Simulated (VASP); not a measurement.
# Ni2Ge (P4/mmm) in VASP: single point with PBE

Aim: the single point of Ni2Ge with PBE.

Program: VASP 6.6.1. These are calculated values, not measurements. Logs are shortened: lines on timing, memory, paths and dates and some standing lists are left out, and cuts for length are marked.

### Step 1. The cell of the first run

The structure is tetragonal, space group P4/mmm (No. 123). The conventional cell has a = 2.755 Å, b = 2.755 Å, c = 6.004 Å, α = 90.00°, β = 90.00°, γ = 90.00°. Ni (site symmetry 4mm) has 1 Ge at 1.60 Å within 2.1 Å. Ge (site symmetry 4/mmm) has 2 Ni at 1.60 Å within 2.1 Å.

The cell was built from a structure type or drawn by symmetry, and may not be a known phase.

### Step 2. Single point, PBE, collinear spin, ferromagnetic start

The input, INCAR:

```
ALGO     = Fast           # electronic algorithm
EDIFF    = 1E-7           # SCF threshold, eV
ENCUT    = 520            # plane-wave cutoff, eV
GGA      = PE             # functional
ISIF     = 2              # what is computed and relaxed
ISMEAR   = 0              # smearing method
ISPIN    = 2              # spin polarisation
LASPH    = True           # aspherical terms in the spheres
LCHARG   = True           # write CHGCAR
LELF     = True           # ELF
LMAXMIX  = 4              # l up to which the mixer works
LORBIT   = 11             # projections on sites
LREAL    = False          # projectors in reciprocal space
LVHAR    = True         
LWAVE    = False          # write WAVECAR
MAGMOM   = 2 2 0          # initial moments
NBANDS   = 28             # bands
NELM     = 150            # most SCF steps
PREC     = Accurate       # precision mode
SIGMA    = 0.1            # smearing width, eV
```

The input, KPOINTS:

```
k-points
0
Gamma
  6 6 4
```

The input, POSCAR:

```
Ni2Ge
1.0
    2.7550083100      0.0000000000      0.0000000000
    0.0000000000      2.7550083100      0.0000000000
    0.0000000000      0.0000000000      6.0040858800
Ni Ge
2 1
Direct
    0.5000000000      0.5000000000      0.2660779600
    0.5000000000      0.5000000000      0.7339220400
    0.5000000000      0.5000000000      0.0000000000
```

Potentials or basis: VASP PAW PBE potentials, release 64 (Ni, Ge_d).

Launch:

```bash
$ cat potpaw_PBE.64/Ni/POTCAR potpaw_PBE.64/Ge_d/POTCAR > POTCAR
$ mpirun -np 1 vasp_std > vasp.out
```

OUTCAR:

```text
EDIFF = 1E-7
   ENCUT = 520
   GGA = PE
   ISIF = 2
   ISMEAR = 0
   ISPIN = 2
   LASPH = True
   LORBIT = 11
   LREAL = False
   NELM = 150
   PREC = Accurate

 ion  position               nearest neighbor table
   1  0.500  0.500  0.266-   3 1.60   2 2.81
   2  0.500  0.500  0.734-   3 1.60   1 2.81
   3  0.500  0.500  0.000-   1 1.60   2 1.60

  LATTYP: Found a simple tetragonal cell.
 ALAT       =     2.7550083100
 C/A-ratio  =     2.1793349436

  Lattice vectors:

 A1 = (   2.7550083100,   0.0000000000,   0.0000000000)
 A2 = (   0.0000000000,   2.7550083100,   0.0000000000)
 A3 = (   0.0000000000,   0.0000000000,   6.0040858800)

Analysis of symmetry for initial positions (statically):
=====================================================================
 Subroutine PRICEL returns:
 Original cell was already a primitive cell.

 Routine SETGRP: Setting up the symmetry group for a
 simple tetragonal supercell.

 Subroutine GETGRP returns: Found 16 space group operations
 (whereof 16 operations were pure point group operations)
 out of a pool of 16 trial point group operations.

The static configuration has the point symmetry D_4h.

Analysis of symmetry for dynamics (positions and initial velocities):
=====================================================================
 Subroutine PRICEL returns:
 Original cell was already a primitive cell.

 Routine SETGRP: Setting up the symmetry group for a
 simple tetragonal supercell.

 Subroutine GETGRP returns: Found 16 space group operations
 (whereof 16 operations were pure point group operations)
 out of a pool of 16 trial point group operations.

The dynamic configuration has the point symmetry D_4h.

Analysis of structural, dynamic, and magnetic symmetry:
=====================================================================
 Subroutine PRICEL returns:
 Original cell was already a primitive cell.

 Routine SETGRP: Setting up the symmetry group for a
 simple tetragonal supercell.

 Subroutine GETGRP returns: Found 16 space group operations
 (whereof 16 operations were pure point group operations)
 out of a pool of 16 trial point group operations.

The overall configuration has the point symmetry D_4h.

 Subroutine INISYM returns: Found 16 space group operations
 (whereof 16 operations are pure point group operations),
 and found     1 'primitive' translations

----------------------------------------------------------------------------------------

                                     Primitive cell

  volume of cell :      45.5714

  direct lattice vectors                    reciprocal lattice vectors
     2.755008310  0.000000000  0.000000000     0.362975312  0.000000000  0.000000000
     0.000000000  2.755008310  0.000000000     0.000000000  0.362975312  0.000000000
     0.000000000  0.000000000  6.004085880     0.000000000  0.000000000  0.166553247

  length of vectors
     2.755008310  2.755008310  6.004085880     0.362975312  0.362975312  0.166553247

  position of ions in fractional coordinates (direct lattice)
     0.500000000  0.500000000  0.266077960
     0.500000000  0.500000000  0.733922040
     0.500000000  0.500000000  0.000000000

  ion indices of the primitive-cell ions
   primitive index   ion index
                 1           1
                 2           2
                 3           3

----------------------------------------------------------------------------------------

 KPOINTS: k-points

Automatic generation of k-mesh.
 Grid dimensions read from file:
 generate k-points for:    6    6    4

 Generating k-lattice:

  Cartesian coordinates                     Fractional coordinates (reciprocal lattice)
     0.060495885  0.000000000  0.000000000     0.166666667  0.000000000  0.000000000
     0.000000000  0.060495885  0.000000000     0.000000000  0.166666667  0.000000000
     0.000000000  0.000000000  0.041638312     0.000000000  0.000000000  0.250000000

  Length of vectors
     0.060495885  0.060495885  0.041638312

  Shift w.r.t. Gamma in fractional coordinates (k-lattice)
     0.000000000  0.000000000  0.000000000

 Subroutine IBZKPT returns following result:
 ===========================================

 Found     30 irreducible k-points:

 Following reciprocal coordinates:
            Coordinates               Weight
  0.000000  0.000000  0.000000      1.000000
  0.166667  0.000000  0.000000      4.000000
  0.333333  0.000000  0.000000      4.000000
  0.500000  0.000000  0.000000      2.000000
  0.166667  0.166667  0.000000      4.000000
  0.333333  0.166667  0.000000      8.000000
[... 16 lines left out ...]
  0.333333  0.000000  0.500000      4.000000
  0.500000  0.000000  0.500000      2.000000
 [... further k-points ...]
   k-points           NKPTS =     30   k-points in BZ     NKDIM =     30   number of bands    NBANDS=     28
   number of dos      NEDOS =    301   number of ions     NIONS =      3
   total plane-waves  NPLWV =  19200
   dimension x,y,z NGX =    20 NGY =   20 NGZ =   48
   dimension x,y,z NGXF=    40 NGYF=   40 NGZF=   96
   ions per type =               2   1
   NGX,Y,Z   is equivalent  to a cutoff of  12.07, 12.07, 13.29 a.u.
   NGXF,Y,Z  is equivalent  to a cutoff of  24.14, 24.14, 26.58 a.u.
 SYSTEM =  unknown system
   PREC   = accura    normal or accurate (medium, high low for compatibility)
   ISTART =      0    job   : 0-new  1-cont  2-samecut
   ICHARG =      2    charge: 1-file 2-atom 10-const
   ISPIN  =      2    spin polarized calculation?
   LNONCOLLINEAR =      F non collinear calculations
   LSORBIT =      F    spin-orbit coupling
   LASPH  =      T    aspherical Exc in radial PAW
   ENCUT  =  520.0 eV  38.22 Ry    6.18 a.u.   5.12  5.12 11.16*2*pi/ulx,y,z
   NELM   =    150;   NELMIN=  2; NELMDL= -5     # of ELM steps
   EDIFF  = 0.1E-06   stopping-criterion for ELM
   LREAL  =      F    real-space projection
   EDIFFG = 0.1E-05   stopping-criterion for IOM
   NSW    =      0    number of steps for IOM
   IBRION =     -1    ionic relax: 0-MD 1-quasi-New 2-CG
   NFREE  =      0    steps in history (QN), initial steepest desc. (CG)
   ISIF   =      2    stress and relaxation
   ISYM   =      2    0-nonsym 1-usesym 2-fastsym
   POTIM  = 0.5000    time-step for ionic-motion
   TEBEG  =    0.0;   TEEND  =   0.0 temperature during run
   PSTRESS=    0.0 pullay stress
   NELECT =      34.0000    total number of electrons
   NUPDOWN=      -1.0000    fix difference up-down
   EMIN   =  10.00;   EMAX   =-10.00  energy-range for DOS
   EFERMI =   0.00;   METHOD = LEGACY
   ISMEAR =     0;   SIGMA  =   0.10  broadening in eV -4-tet -1-fermi 0-gaus
   EFERMI_NEDOS =   21; number of points for ismear=-14 and -15
   IALGO  =     68    algorithm
   IMIX   =      4    mixing-type and parameters
     AMIX     =   0.40;   BMIX     =  1.00
     AMIX_MAG =   1.60;   BMIX_MAG =  1.00
  volume/ion in A,a.u.               =      15.19       102.51
  Fermi-wavevector in a.u.,A,eV,Ry     =   1.484808  2.805880 29.996140  2.204654
  Thomas-Fermi vector in A             =   2.598298
   LORBIT       =     11    0 simple, 1 ext, 2 COOP (PROOUT), +10 PAW based schemes
   GGA     = PE    functional components
   LHFCALC =     F    Hartree Fock is set to
   AEXX    =    0.0000 exact exchange contribution
   IVDW    =     0    specifies the selected vdW correction
   LEPSILON=     F    determine dielectric tensor
   LRPA    =     F    only Hartree local field effects (RPA)
 spin polarized calculation
 RMM-DIIS sequential band-by-band and
 Gauss-broadening in eV      SIGMA  =   0.10
  energy-cutoff  :      520.00
  volume of cell :       45.57
 maximum number of plane-waves:      1256
   NGX = 11   NGY = 11   NGZ = 23

 number of electron      34.0000049 magnetization       0.0018048

 number of electron      34.0000049 magnetization      -0.0003102

 Free energy of the ion-electron system (eV)
  ---------------------------------------------------
  ext. energy  EPLUGINS =         0.00000000
  ---------------------------------------------------
  free energy    TOTEN  =        -2.32004552 eV

  energy without entropy =       -2.30565603  energy(sigma->0) =       -2.31285077

 E-fermi :   6.4410     XC(G=0): -11.2602

 val. band max:        6.4252927053   @ k =   0.5000   0.3333   0.2500
 cond. band min:       6.4466776030   @ k =   0.5000   0.5000   0.0000
 fundamental gap:      0.0213848977
 Fermi energy:         6.4410001121

 spin component 1

 k-point     1 :       0.0000    0.0000    0.0000
  band No.  band energies     occupation
      1     -19.4114      1.00000
      2     -18.9035      1.00000
      3     -18.9035      1.00000
      4     -18.5659      1.00000
      5     -18.3449      1.00000
      6      -5.9838      1.00000
[... 20 lines left out ...]
     27      23.4110      0.00000
     28      23.4641      0.00000
[... 683 lines left out ...]
 k-point    24 :       0.5000    0.0000    0.5000
  band No.  band energies     occupation
      1     -19.3716      1.00000
      2     -18.9856      1.00000
      3     -18.8968      1.00000
      4     -18.4274      1.00000
      5     -18.4019      1.00000
      6      -2.6370      1.00000
[... 20 lines left out ...]
     27      23.4577      0.00000
     28      24.4135      0.00000

 [... further k-points ...]

 spin component 2

 k-point     1 :       0.0000    0.0000    0.0000
  band No.  band energies     occupation
      1     -19.4114      1.00000
      2     -18.9035      1.00000
      3     -18.9035      1.00000
      4     -18.5659      1.00000
      5     -18.3449      1.00000
      6      -5.9838      1.00000
[... 20 lines left out ...]
     27      23.4109      0.00000
     28      23.4432      0.00000
[... 683 lines left out ...]
 k-point    24 :       0.5000    0.0000    0.5000
  band No.  band energies     occupation
      1     -19.3716      1.00000
      2     -18.9856      1.00000
      3     -18.8968      1.00000
      4     -18.4274      1.00000
      5     -18.4019      1.00000
      6      -2.6370      1.00000
[... 20 lines left out ...]
     27      23.4577      0.00000
     28      24.4135      0.00000

 [... further k-points ...]

------------------------ aborting loop because EDIFF is reached ----------------------------------------

  FORCE on cell =-STRESS in cart. coord.  units (eV):
  Direction    XX          YY          ZZ          XY          YZ          ZX
  --------------------------------------------------------------------------------------
  -------------------------------------------------------------------------------------
  Total       -1.4869326     -1.4869326     83.9420907      0.0000000      0.0000000      0.0000000
  in kB      -52.2768163    -52.2768163   2951.1932052      0.0000000      0.0000000      0.0000000
  external PRESSURE =     948.8798575 kB  Pullay stress =       0.0000000 kB

 VOLUME and BASIS-vectors are now :
 -----------------------------------------------------------------------------
  energy-cutoff  :      520.00
  volume of cell :       45.57
      direct lattice vectors                 reciprocal lattice vectors
     2.755008310  0.000000000  0.000000000     0.362975312  0.000000000  0.000000000
     0.000000000  2.755008310  0.000000000     0.000000000  0.362975312  0.000000000
     0.000000000  0.000000000  6.004085880     0.000000000  0.000000000  0.166553247

 POSITION                                       TOTAL-FORCE (eV/Angst)
 -----------------------------------------------------------------------------------
      1.37750      1.37750      1.59755        -0.000000      0.000000     26.965641
      1.37750      1.37750      4.40653         0.000000      0.000000    -26.965641
      1.37750      1.37750      0.00000         0.000000      0.000000     -0.000000
 -----------------------------------------------------------------------------------
    total drift:                               -0.000000     -0.000000     -0.000000

  FREE ENERGIE OF THE ION-ELECTRON SYSTEM (eV)
  ---------------------------------------------------
  free  energy   TOTEN  =        -2.3200455189 eV

  energy  without entropy=       -2.3056560258  energy(sigma->0) =       -2.31285077

 total charge

# of ion       s       p       d       tot
------------------------------------------
    1        0.597   0.462   8.839   9.898
    2        0.597   0.462   8.839   9.898
    3        1.347   1.597  10.538  13.483
--------------------------------------------------
tot          2.542   2.522  28.215  33.278

 magnetization (x)

# of ion       s       p       d       tot
------------------------------------------
    1       -0.000  -0.000  -0.000  -0.000
    2       -0.000  -0.000  -0.000  -0.000
    3       -0.000   0.000   0.000   0.000
--------------------------------------------------
tot         -0.000  -0.000  -0.000  -0.000
```

Wall time 89 s (1 thread of Intel Xeon Platinum 8259CL at 2.50GHz (Skylake/Cascade Lake), shared host); peak memory 0.2 GiB.

Results:

* Free energy: -2.3200 eV
* Pressure: 94.9 GPa
* Largest force: 26.966 eV/Å
* Band gap on the k mesh: zero (filled and empty bands overlap)
* Net moment: 0.00 μB per cell
* Valence electrons inside the program's atomic spheres: Ni 9.90; Ge 13.48

Forces in eV/Å, atoms in the order of the input:
```
Ni    0.000   0.000  26.966
Ni    0.000   0.000 -26.966
Ge    0.000   0.000   0.000
```

Levels at points of the mesh, in eV from the Fermi level:
Spin up:
```csv
k point,band 15,band 16,band 17,band 18,band 19,band 20
"(0.00, 0.00, 0.00)",-1.56,-1.56,-0.46,-0.45,7.11,7.11
"(0.50, 0.00, 0.00)",-0.99,-0.94,-0.76,1.64,1.96,2.11
"(0.50, 0.50, 0.00)",-0.11,0.01,0.01,0.40,4.98,5.55
"(0.00, 0.00, 0.50)",-1.74,-0.47,-0.45,0.35,3.53,7.34
"(0.50, 0.00, 0.50)",-0.95,-0.62,-0.15,0.11,1.35,3.93
"(0.50, 0.50, 0.50)",-0.10,0.77,0.77,0.80,3.92,3.92
```
Spin down:
| k point | band 14 | band 15 | band 16 | band 17 | band 18 | band 19 | band 20 | band 21 |
| --- | --- | --- | --- | --- | --- | --- | --- | --- |
| (0.00, 0.00, 0.00) | -2.09 | -1.56 | -1.56 | -0.46 | -0.45 | 7.11 | 7.11 | 7.86 |
| (0.50, 0.00, 0.00) | -1.50 | -0.99 | -0.94 | -0.76 | 1.64 | 1.96 | 2.11 | 4.27 |
| (0.50, 0.50, 0.00) | -0.11 | -0.11 | 0.01 | 0.01 | 0.40 | 4.98 | 5.55 | 5.60 |
| (0.00, 0.00, 0.50) | -1.74 | -1.74 | -0.47 | -0.45 | 0.35 | 3.53 | 7.34 | 7.34 |
| (0.50, 0.00, 0.50) | -0.98 | -0.95 | -0.62 | -0.15 | 0.11 | 1.35 | 3.93 | 6.79 |
| (0.50, 0.50, 0.50) | -0.12 | -0.10 | 0.77 | 0.77 | 0.80 | 3.92 | 3.92 | 4.99 |

Caveat: the k points lie up to 0.38 Å⁻¹ apart, too coarse for converged energies and pressures of a metal; atoms lie so close that the PAW spheres overlap strongly, which falsifies energies and pressures; forces of over 1 eV/Å act on the atoms, so gaps and moduli don't describe the material at rest.
